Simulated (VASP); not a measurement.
# BiTe3 (R3m) in VASP: single point with r2SCAN

Aim: the single point of BiTe3 with r2SCAN.

Everything below comes from runs of VASP 6.6.1. Logs are shortened: lines on timing, memory, paths and dates and some standing lists are left out, and cuts for length are marked.

### Step 1. The cell of the first run

The structure is trigonal, space group R3m (No. 160). Conventional cell: a = 4.317 Å, b = 4.317 Å, c = 24.874 Å, α = 90.00°, β = 90.00°, γ = 120.00°. Within 4.4 Å of Bi (site symmetry 3m) lie 7 Te at 3.16 to 4.22 Å and 6 Bi at 4.32 Å. Te (site symmetry 3m) has 12 Te at 3.28 to 4.32 Å and 1 Bi at 4.22 Å within 4.4 Å. Within 4.4 Å of Te (site symmetry 3m) lie 3 Bi at 3.21 Å and 10 Te at 3.32 to 4.34 Å. Within 4.4 Å of Te (site symmetry 3m) lie 3 Bi at 3.16 Å and 10 Te at 3.28 to 4.34 Å.

### Step 2. Single point, r2SCAN

Contents of POSCAR:

```
BiTe3
1.0
    2.1584246170      1.2461670337      8.2913357372
   -2.1584246170      1.2461670337      8.2913357372
    0.0000000000     -2.4923340673      8.2913357372
Bi Te
1 3
Direct
    0.6071274231      0.6071274231      0.6071274231
    0.7767490067      0.7767490067      0.7767490067
    0.0216233451      0.0216233451      0.0216233451
    0.1960012251      0.1960012251      0.1960012251
```

Contents of INCAR.step1:

```
PREC     = Accurate       # precision mode
ENCUT    = 550            # plane-wave cutoff, eV
ISMEAR   = 0              # smearing method
SIGMA    = 0.05           # smearing width, eV
LREAL    = F              # projectors in reciprocal space
LASPH    = T              # aspherical terms in the spheres
NELM     = 120            # most SCF steps
NBANDS   = 24             # bands
GGA      = PE             # functional
ALGO     = Normal         # electronic algorithm
EDIFF    = 1E-5           # SCF threshold, eV
LWAVE    = T              # write WAVECAR
LCHARG   = F              # write CHGCAR
GGA_COMPAT= F
```

Contents of INCAR.step2:

```
PREC     = Accurate       # precision mode
ENCUT    = 550            # plane-wave cutoff, eV
EDIFF    = 1E-6           # SCF threshold, eV
ISMEAR   = 0              # smearing method
SIGMA    = 0.05           # smearing width, eV
LREAL    = F              # projectors in reciprocal space
LASPH    = T              # aspherical terms in the spheres
NELM     = 120            # most SCF steps
ALGO     = Normal         # electronic algorithm
ISIF     = 2              # what is computed and relaxed
LWAVE    = F              # write WAVECAR
LCHARG   = F              # write CHGCAR
METAGGA  = R2SCAN         # meta-GGA
LMIXTAU  = T            
NBANDS   = 24             # bands
ISTART   = 1            
GGA_COMPAT= F
```

Contents of KPOINTS:

```
regular mesh
0
Gamma
  10 10 10
```

Potentials or basis: VASP PAW PBE potentials, release 64 (Bi_d, Te).

Run with:

```console
$ cat potpaw_PBE.64/Bi_d/POTCAR potpaw_PBE.64/Te/POTCAR > POTCAR
$ cp INCAR.step1 INCAR
$ mpirun -np 1 vasp_std > vasp.out
$ cp INCAR.step2 INCAR
$ mpirun -np 1 vasp_std > vasp.out
```

OUTCAR:

```text
PREC = Accurate
   ENCUT = 550
   EDIFF = 1E-6
   ISMEAR = 0
   LREAL = F
   LASPH = T
   NELM = 120
   ISIF = 2
   METAGGA = R2SCAN
   ISTART = 1

 ion  position               nearest neighbor table
   1  0.607  0.607  0.607-   4 3.16   4 3.16   4 3.16   3 3.21   3 3.21   3 3.21
   2  0.777  0.777  0.777-   4 3.28   4 3.28   4 3.28   3 3.32   3 3.32   3 3.32
   3  0.022  0.022  0.022-   1 3.21   1 3.21   1 3.21   2 3.32   2 3.32   2 3.32
   4  0.196  0.196  0.196-   1 3.16   1 3.16   1 3.16   2 3.28   2 3.28   2 3.28

  LATTYP: Found a trigonal (rhomboedric) cell.
 ALAT       =     8.6578275225
 COS(alpha) =     0.8756957701

  Lattice vectors:

 A1 = (   2.1584246170,   1.2461670337,   8.2913357372)
 A2 = (  -2.1584246170,   1.2461670337,   8.2913357372)
 A3 = (   0.0000000000,  -2.4923340673,   8.2913357372)

Analysis of symmetry for initial positions (statically):
=====================================================================
 Subroutine PRICEL returns:
 Original cell was already a primitive cell.

 Routine SETGRP: Setting up the symmetry group for a
 trigonal (rhombohedral) supercell.

 Subroutine GETGRP returns: Found  6 space group operations
 (whereof  6 operations were pure point group operations)
 out of a pool of 12 trial point group operations.

The static configuration has the point symmetry C_3v.

Analysis of symmetry for dynamics (positions and initial velocities):
=====================================================================
 Subroutine PRICEL returns:
 Original cell was already a primitive cell.

 Routine SETGRP: Setting up the symmetry group for a
 trigonal (rhombohedral) supercell.

 Subroutine GETGRP returns: Found  6 space group operations
 (whereof  6 operations were pure point group operations)
 out of a pool of 12 trial point group operations.

The dynamic configuration has the point symmetry C_3v.

 Subroutine INISYM returns: Found  6 space group operations
 (whereof  6 operations are pure point group operations),
 and found     1 'primitive' translations

----------------------------------------------------------------------------------------

                                     Primitive cell

  volume of cell :     133.8101

  direct lattice vectors                    reciprocal lattice vectors
     2.158424617  1.246167034  8.291335737     0.231650434  0.133743441  0.040202610
    -2.158424617  1.246167034  8.291335737    -0.231650434  0.133743441  0.040202610
     0.000000000 -2.492334067  8.291335737     0.000000000 -0.267486881  0.040202610

  length of vectors
     8.657827523  8.657827523  8.657827523     0.270491186  0.270491186  0.270491186

  position of ions in fractional coordinates (direct lattice)
     0.607127423  0.607127423  0.607127423
     0.776749007  0.776749007  0.776749007
     0.021623345  0.021623345  0.021623345
     0.196001225  0.196001225  0.196001225

  ion indices of the primitive-cell ions
   primitive index   ion index
                 1           1
                 2           2
                 3           3
                 4           4

----------------------------------------------------------------------------------------

 KPOINTS: regular mesh

Automatic generation of k-mesh.
 Grid dimensions read from file:
 generate k-points for:   10   10   10

 Generating k-lattice:

  Cartesian coordinates                     Fractional coordinates (reciprocal lattice)
     0.023165043  0.013374344  0.004020261     0.100000000 -0.000000000  0.000000000
    -0.023165043  0.013374344  0.004020261    -0.000000000  0.100000000  0.000000000
     0.000000000 -0.026748688  0.004020261     0.000000000  0.000000000  0.100000000

  Length of vectors
     0.027049119  0.027049119  0.027049119

  Shift w.r.t. Gamma in fractional coordinates (k-lattice)
     0.000000000  0.000000000  0.000000000

 Subroutine IBZKPT returns following result:
 ===========================================

 Found    116 irreducible k-points:

 Following reciprocal coordinates:
            Coordinates               Weight
  0.000000  0.000000  0.000000      1.000000
  0.100000  0.000000  0.000000      6.000000
  0.200000  0.000000  0.000000      6.000000
  0.300000  0.000000  0.000000      6.000000
  0.400000  0.000000  0.000000      6.000000
  0.500000  0.000000  0.000000      3.000000
[... 16 lines left out ...]
  0.300000  0.300000  0.000000      6.000000
  0.400000  0.300000  0.000000     12.000000
 [... further k-points ...]
   k-points           NKPTS =    116   k-points in BZ     NKDIM =    116   number of bands    NBANDS=     24
   number of dos      NEDOS =    301   number of ions     NIONS =      4
   total plane-waves  NPLWV = 343000
   dimension x,y,z NGX =    70 NGY =   70 NGZ =   70
   dimension x,y,z NGXF=   140 NGYF=  140 NGZF=  140
   ions per type =               1   3
   NGX,Y,Z   is equivalent  to a cutoff of  13.44, 13.44, 13.44 a.u.
   NGXF,Y,Z  is equivalent  to a cutoff of  26.88, 26.88, 26.88 a.u.
 SYSTEM =  unknown system
   PREC   = accura    normal or accurate (medium, high low for compatibility)
   ISTART =      1    job   : 0-new  1-cont  2-samecut
   ICHARG =      0    charge: 1-file 2-atom 10-const
   ISPIN  =      1    spin polarized calculation?
   LNONCOLLINEAR =      F non collinear calculations
   LSORBIT =      F    spin-orbit coupling
   LASPH  =      T    aspherical Exc in radial PAW
   ENCUT  =  550.0 eV  40.42 Ry    6.36 a.u.  16.56 16.56 16.56*2*pi/ulx,y,z
   NELM   =    120;   NELMIN=  2; NELMDL=  0     # of ELM steps
   EDIFF  = 0.1E-05   stopping-criterion for ELM
   LREAL  =      F    real-space projection
   EDIFFG = 0.1E-04   stopping-criterion for IOM
   NSW    =      0    number of steps for IOM
   IBRION =     -1    ionic relax: 0-MD 1-quasi-New 2-CG
   NFREE  =      0    steps in history (QN), initial steepest desc. (CG)
   ISIF   =      2    stress and relaxation
   ISYM   =      2    0-nonsym 1-usesym 2-fastsym
   POTIM  = 0.5000    time-step for ionic-motion
   TEBEG  =    0.0;   TEEND  =   0.0 temperature during run
   PSTRESS=    0.0 pullay stress
   NELECT =      33.0000    total number of electrons
   NUPDOWN=      -1.0000    fix difference up-down
   EMIN   =  10.00;   EMAX   =-10.00  energy-range for DOS
   EFERMI =   0.00;   METHOD = LEGACY
   ISMEAR =     0;   SIGMA  =   0.05  broadening in eV -4-tet -1-fermi 0-gaus
   EFERMI_NEDOS =   21; number of points for ismear=-14 and -15
   IALGO  =     38    algorithm
   IMIX   =      4    mixing-type and parameters
     AMIX     =   0.40;   BMIX     =  1.00
     AMIX_MAG =   1.60;   BMIX_MAG =  1.00
  volume/ion in A,a.u.               =      33.45       225.75
  Fermi-wavevector in a.u.,A,eV,Ry     =   1.026636  1.940061 14.340290  1.053982
  Thomas-Fermi vector in A             =   2.160539
   LORBIT       =      0    0 simple, 1 ext, 2 COOP (PROOUT), +10 PAW based schemes
   METAGGA = R2SCAN    functional components
   LHFCALC =     F    Hartree Fock is set to
   AEXX    =    0.0000 exact exchange contribution
   IVDW    =     0    specifies the selected vdW correction
   LEPSILON=     F    determine dielectric tensor
   LRPA    =     F    only Hartree local field effects (RPA)
 non-spin polarized calculation
 Gauss-broadening in eV      SIGMA  =   0.05
  energy-cutoff  :      550.00
  volume of cell :      133.81
 maximum number of plane-waves:      3950
 NGX is ok and might be reduce to    70
   NGX = 33   NGY = 33   NGZ = 33

 number of electron      33.0000002 magnetization

 Free energy of the ion-electron system (eV)
  ---------------------------------------------------
  ext. energy  EPLUGINS =         0.00000000
  ---------------------------------------------------
  free energy    TOTEN  =      -134.44744772 eV

  energy without entropy =     -134.44442739  energy(sigma->0) =     -134.44593755

 E-fermi :   6.1466     XC(G=0):  -9.8490

 val. band max:        6.1385802883   @ k =   0.4000   0.4000   0.4000
 cond. band min:       6.1466357227   @ k =   0.5000   0.5000   0.4000
 fundamental gap:      0.0080554344
 Fermi energy:         6.1466068633

 k-point     1 :       0.0000    0.0000    0.0000
  band No.  band energies     occupation
      1     -17.6231      2.00000
      2     -17.6231      2.00000
      3     -17.6195      2.00000
      4     -17.6086      2.00000
      5     -17.6086      2.00000
      6      -7.8053      2.00000
[... 16 lines left out ...]
     23      12.4909      0.00000
     24      12.7276      0.00000

 k-point     2 :       0.1000    0.0000    0.0000
  band No.  band energies     occupation
      1     -17.6244      2.00000
      2     -17.6225      2.00000
      3     -17.6187      2.00000
      4     -17.6089      2.00000
      5     -17.6078      2.00000
      6      -7.7124      2.00000
[... 16 lines left out ...]
     23      11.7467      0.00000
     24      12.7920      0.00000

 k-point     3 :       0.2000    0.0000    0.0000
  band No.  band energies     occupation
      1     -17.6279      2.00000
      2     -17.6213      2.00000
      3     -17.6167      2.00000
      4     -17.6092      2.00000
      5     -17.6051      2.00000
      6      -7.4377      2.00000
[... 16 lines left out ...]
     23      11.6325      0.00000
     24      12.7207      0.00000
[... 514 lines left out ...]
 k-point    23 :       0.3000    0.3000    0.0000
  band No.  band energies     occupation
      1     -17.6325      2.00000
      2     -17.6207      2.00000
      3     -17.6157      2.00000
      4     -17.6078      2.00000
      5     -17.6009      2.00000
      6      -6.9598      2.00000
[... 16 lines left out ...]
     23      13.0654      0.00000
     24      13.3063      0.00000

 k-point    24 :       0.4000    0.3000    0.0000
  band No.  band energies     occupation
      1     -17.6338      2.00000
      2     -17.6216      2.00000
      3     -17.6148      2.00000
      4     -17.6072      2.00000
      5     -17.5988      2.00000
      6      -6.6232      2.00000
[... 16 lines left out ...]
     23      13.0496      0.00000
     24      13.3630      0.00000

 [... further k-points ...]

------------------------ aborting loop because EDIFF is reached ----------------------------------------

  FORCE on cell =-STRESS in cart. coord.  units (eV):
  Direction    XX          YY          ZZ          XY          YZ          ZX
  --------------------------------------------------------------------------------------
  -------------------------------------------------------------------------------------
  Total       -0.5692871     -0.5692871     -0.5872636      0.0000000     -0.0000000      0.0000000
  in kB       -6.8163681     -6.8163681     -7.0316102      0.0000000     -0.0000000      0.0000000
  external PRESSURE =      -6.8881155 kB  Pullay stress =       0.0000000 kB

 VOLUME and BASIS-vectors are now :
 -----------------------------------------------------------------------------
  energy-cutoff  :      550.00
  volume of cell :      133.81
      direct lattice vectors                 reciprocal lattice vectors
     2.158424617  1.246167034  8.291335737     0.231650434  0.133743441  0.040202610
    -2.158424617  1.246167034  8.291335737    -0.231650434  0.133743441  0.040202610
     0.000000000 -2.492334067  8.291335737     0.000000000 -0.267486881  0.040202610

 POSITION                                       TOTAL-FORCE (eV/Angst)
 -----------------------------------------------------------------------------------
      0.00000      0.00000     15.10169         0.000000      0.000000      0.003538
      0.00000      0.00000     19.32086         0.000000      0.000000      0.007017
      0.00000      0.00000      0.53786         0.000000      0.000000      0.008831
      0.00000      0.00000      4.87534         0.000000     -0.000000     -0.019386
 -----------------------------------------------------------------------------------
    total drift:                                0.000000     -0.000000     -0.003671

  FREE ENERGIE OF THE ION-ELECTRON SYSTEM (eV)
  ---------------------------------------------------
  free  energy   TOTEN  =      -134.4474477163 eV

  energy  without entropy=     -134.4444273865  energy(sigma->0) =     -134.44593755
```

Wall time 83 min (1 thread of AMD EPYC 9R45 (Zen 5), shared host); peak memory 0.98 GiB.

What came out:

| Item | Value |
| --- | --- |
| Free energy | -134.4474 eV |
| Pressure | -0.7 GPa |
| Largest force | 0.019 eV/Å |
| Band gap on the k mesh | zero (an odd number of electrons rules out a gap without spin polarisation) |

Forces in eV/Å, atoms in the order of the input:
```
Bi   0.000  0.000  0.004
Te   0.000  0.000  0.007
Te   0.000  0.000  0.009
Te   0.000  0.000 -0.019
```

Caveat: the PAW data sets were made with another functional, which shifts forces and pressure a little; spin-orbit coupling is left out, which moves the levels of the heavy elements.
